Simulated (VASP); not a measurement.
# RbVF3 in VASP: single point with r2SCAN+U

Aim: the single point of RbVF3 with r2SCAN+U.

Program: VASP 6.6.1. These are calculated values, not measurements. Logs are shortened: lines on timing, memory, paths and dates and some standing lists are left out, and cuts for length are marked.

**1. The cell of the first run**

The cell holds a slab with vacuum, 5 atoms: a = 4.234 Å, b = 5.845 Å, c = 15.745 Å, α = 90.00°, β = 90.00°, γ = 90.03°.

**2. Single point, r2SCAN+U, collinear spin**

Contents of POSCAR:

```
RbVF3
1.0
   -4.2341700000      0.0000000000      0.0000000000
    0.0029740000      5.8453220000      0.0000000000
    0.0000000000      0.0000000000    -15.7448950000
Rb F V
1 3 1
Direct
    0.0166760000      0.6123850000      0.8595170000
    0.0000740000      0.1467370000      0.8648500000
    0.4507260000      0.8627760000      0.9508820000
    0.5086040000      0.3519160000      0.9602730000
    0.4996540000      0.1281370000      0.8550860000
```

Contents of INCAR.step1:

```
PREC = Accurate ; ENCUT = 520
ISMEAR = 0 ; SIGMA = 0.0234
LREAL = False ; LASPH = True
NELM = 150 ; ISPIN = 2
MAGMOM = 0 0.02 -0.03 -0.04 2.45 ; LMAXMIX = 4
LDAU = True ; LDAUTYPE = 2
LDAUL = -1 -1 2 ; LDAUU = 0 0 1.31
LDAUJ = 0 0 0 ; NBANDS = 34
GGA = PE ; ALGO = Normal
EDIFF = 1E-4 ; LWAVE = True
LCHARG = False
```

Contents of INCAR.step2:

```
PREC = Accurate ; ENCUT = 520
EDIFF = 1E-6 ; ISMEAR = 1
SIGMA = 0.0234 ; LREAL = False
LASPH = True ; NELM = 150
ALGO = Normal ; ISIF = 2
LWAVE = False ; LCHARG = False
ISPIN = 2 ; MAGMOM = 0 0.02 -0.03 -0.04 2.45
LORBIT = 10 ; LMAXMIX = 4
LDAU = True ; LDAUTYPE = 2
LDAUL = -1 -1 2 ; LDAUU = 0 0 1.31
LDAUJ = 0 0 0 ; LDAUPRINT = 1
METAGGA = R2SCAN ; LMIXTAU = True
NBANDS = 34 ; ISTART = 1
```

Contents of KPOINTS:

```
regular mesh
0
Gamma
  4 3 1
```

Potentials or basis: VASP PAW PBE potentials, release 64 (Rb_sv, F, V_sv).

Started as:

```bash
> cat potpaw_PBE.64/Rb_sv/POTCAR potpaw_PBE.64/F/POTCAR potpaw_PBE.64/V_sv/POTCAR > POTCAR
> cp INCAR.step1 INCAR
> mpirun -np 1 vasp_std > vasp.out
> cp INCAR.step2 INCAR
> mpirun -np 1 vasp_std > vasp.out
```

OUTCAR:

```text
PREC = Accurate
   ENCUT = 520
   EDIFF = 1E-6
   ISMEAR = 1
   LREAL = False
   LASPH = True
   NELM = 150
   ISIF = 2
   ISPIN = 2
   LORBIT = 10
   METAGGA = R2SCAN
   ISTART = 1

 ion  position               nearest neighbor table
   1  0.017  0.612  0.860-   2 2.72   3 2.75   4 3.03   4 3.08   2 3.13   3 3.16   5 3.49   5 3.58
                             5 3.64   5 3.73
   2  0.000  0.147  0.865-   5 2.12   5 2.13   1 2.72   1 3.13
   3  0.451  0.863  0.951-   5 2.17   1 2.75   1 3.16
   4  0.509  0.352  0.960-   5 2.11   1 3.03   1 3.08
   5  0.500  0.128  0.855-   4 2.11   2 2.12   2 2.13   3 2.17   1 3.49   1 3.58   1 3.64   1 3.73

  LATTYP: Found a simple monoclinic cell.
 ALAT       =     4.2341700000
 B/A-ratio  =     3.7185316130
 C/A-ratio  =     1.3805120618
 COS(beta)  =    -0.0005087829

  Lattice vectors:

 A1 = (  -4.2341700000,   0.0000000000,   0.0000000000)
 A2 = (   0.0000000000,   0.0000000000,  15.7448950000)
 A3 = (   0.0029740000,   5.8453220000,   0.0000000000)

Analysis of symmetry for initial positions (statically):
=====================================================================
 Subroutine PRICEL returns:
 Original cell was already a primitive cell.

 Routine SETGRP: Setting up the symmetry group for a
 simple monoclinic supercell.

 Subroutine GETGRP returns: Found  1 space group operations
 (whereof  1 operations were pure point group operations)
 out of a pool of  4 trial point group operations.

The static configuration has the point symmetry C_1 .

Analysis of symmetry for dynamics (positions and initial velocities):
=====================================================================
 Subroutine PRICEL returns:
 Original cell was already a primitive cell.

 Routine SETGRP: Setting up the symmetry group for a
 simple monoclinic supercell.

 Subroutine GETGRP returns: Found  1 space group operations
 (whereof  1 operations were pure point group operations)
 out of a pool of  4 trial point group operations.

The dynamic configuration has the point symmetry C_1 .

Analysis of structural, dynamic, and magnetic symmetry:
=====================================================================
 Subroutine PRICEL returns:
 Original cell was already a primitive cell.

 Routine SETGRP: Setting up the symmetry group for a
 simple monoclinic supercell.

 Subroutine GETGRP returns: Found  1 space group operations
[... 163 lines left out ...]
  o =  0.8945  v = -0.0806 -0.0472  0.2362 -0.9388  0.2325  0.0000  0.0000  0.0000  0.0000  0.0000      0.0000  0.0000  0.0000  0.0000  0.0000  0.0000  0.0000  0.0000  0.0000  0.0000
  o =  0.9029  v =  0.9399  0.0493 -0.1808 -0.1830 -0.2191  0.0000  0.0000  0.0000  0.0000  0.0000      0.0000  0.0000  0.0000  0.0000  0.0000  0.0000  0.0000  0.0000  0.0000  0.0000

 number of electron      42.9999993 magnetization       2.9999999

 Free energy of the ion-electron system (eV)
  ---------------------------------------------------
  ext. energy  EPLUGINS =         0.00000000
  ---------------------------------------------------
  free energy    TOTEN  =       -47.36200950 eV

  energy without entropy =      -47.36200950  energy(sigma->0) =      -47.36200950

 E-fermi :  -3.8853     XC(G=0):  -2.6505

 val. band max:       -4.0022317577   @ k =   0.5000   0.3333   0.0000
 cond. band min:      -3.3880514820   @ k =   0.0000   0.0000   0.0000
 fundamental gap:      0.6141802757
 Fermi energy:        -3.8853042320

 spin component 1

 k-point     1 :       0.0000    0.0000    0.0000
  band No.  band energies     occupation
      1     -70.8619      1.00000
      2     -43.8037      1.00000
      3     -43.6489      1.00000
      4     -43.6309      1.00000
      5     -31.3599      1.00000
      6     -28.5741      1.00000
[... 241 lines left out ...]
     32       3.3534      0.00000
     33       3.7501      0.00000
 Fermi energy:        -3.8853042320

 spin component 2

 k-point     1 :       0.0000    0.0000    0.0000
  band No.  band energies     occupation
      1     -67.7581      1.00000
      2     -40.7318      1.00000
      3     -40.4401      1.00000
      4     -40.3789      1.00000
      5     -31.3558      1.00000
      6     -28.5297      1.00000
[... 241 lines left out ...]
     32       3.5401      0.00000
     33       4.0430      0.00000
 [bands above 33 left out]

------------------------ aborting loop because EDIFF is reached ----------------------------------------

  FORCE on cell =-STRESS in cart. coord.  units (eV):
  Direction    XX          YY          ZZ          XY          YZ          ZX
  --------------------------------------------------------------------------------------
  -------------------------------------------------------------------------------------
  Total       -2.3315177     -0.3507325    -10.2068180      0.3540283     -0.2772611      0.3492211
  in kB       -9.5858978     -1.4420159    -41.9647321      1.4555664     -1.1399426      1.4358022
  external PRESSURE =     -17.6642153 kB  Pullay stress =       0.0000000 kB

 VOLUME and BASIS-vectors are now :
 -----------------------------------------------------------------------------
  energy-cutoff  :      520.00
  volume of cell :      389.69
      direct lattice vectors                 reciprocal lattice vectors
    -4.234170000  0.000000000  0.000000000    -0.236173796  0.000120161  0.000000000
     0.002974000  5.845322000  0.000000000     0.000000000  0.171076974  0.000000000
     0.000000000  0.000000000-15.744895000     0.000000000  0.000000000 -0.063512650

 POSITION                                       TOTAL-FORCE (eV/Angst)
 -----------------------------------------------------------------------------------
     -0.06879      3.57959    -13.53300         0.100931      0.253175     -1.768788
      0.00012      0.85773    -13.61697         0.232669     -0.319798      1.399316
     -1.90588      5.04320    -14.97154        -0.279043      0.855155      3.011939
     -2.15247      2.05706    -15.11940         0.013750     -0.592167      3.084923
     -2.11524      0.74900    -13.46324        -0.068308     -0.196364     -5.727389
 -----------------------------------------------------------------------------------
    total drift:                                0.017482     -0.006380      0.007160

  FREE ENERGIE OF THE ION-ELECTRON SYSTEM (eV)
  ---------------------------------------------------
  free  energy   TOTEN  =       -47.3620095005 eV

  energy  without entropy=      -47.3620095005  energy(sigma->0) =      -47.36200950

 total charge

# of ion       s       p       d       tot
------------------------------------------
    1        1.941   5.393   0.027   7.361
    2        1.736   4.374   0.000   6.111
    3        1.741   4.307   0.000   6.048
    4        1.741   4.305   0.000   6.046
    5        2.130   6.064   2.994  11.189
--------------------------------------------------
tot          9.290  24.442   3.022  36.754

 magnetization (x)

# of ion       s       p       d       tot
------------------------------------------
    1        0.001   0.001   0.001   0.003
    2        0.001   0.016   0.000   0.017
    3        0.000  -0.027   0.000  -0.026
    4        0.000  -0.034   0.000  -0.034
    5        0.034   0.021   2.588   2.643
--------------------------------------------------
tot          0.036  -0.023   2.589   2.602
```

It took 9.4 min on 1 thread of Intel Xeon 6975P-C (Granite Rapids), shared host; peak memory 0.72 GiB.

What came out:

| Property | Result |
| --- | --- |
| Free energy | -47.3620 eV |
| Largest force | 5.731 eV/Å |
| Band gap on the k mesh | 0.61 eV (least direct gap 0.96 eV) |
| Net moment | 3.00 μB per cell |
| Site moments | Rb +0.00; F +0.02, -0.03 (each value once); V +2.64 μB |
| Valence electrons inside the program's atomic spheres | Rb 7.36; F 6.11, 6.05 (each value once); V 11.19 |

Forces on the atoms (eV/Å):
```
Rb   0.101  0.253 -1.769
F    0.233 -0.320  1.399
F   -0.279  0.855  3.012
F    0.014 -0.592  3.085
V   -0.068 -0.196 -5.727
```

Eigenvalues of the final occupation matrices:
```
    site  spin  trace               eigenvalues
site 5 d     1   2.81  0.10 0.12 0.79 0.89 0.90
site 5 d     2   0.21  0.02 0.02 0.02 0.07 0.08
```

Caveat: there is no dipole correction, which matters where the two faces differ; semilocal functionals underestimate gaps, and a narrow one can read as zero; the PAW data sets were made with another functional, which shifts forces and pressure a little.
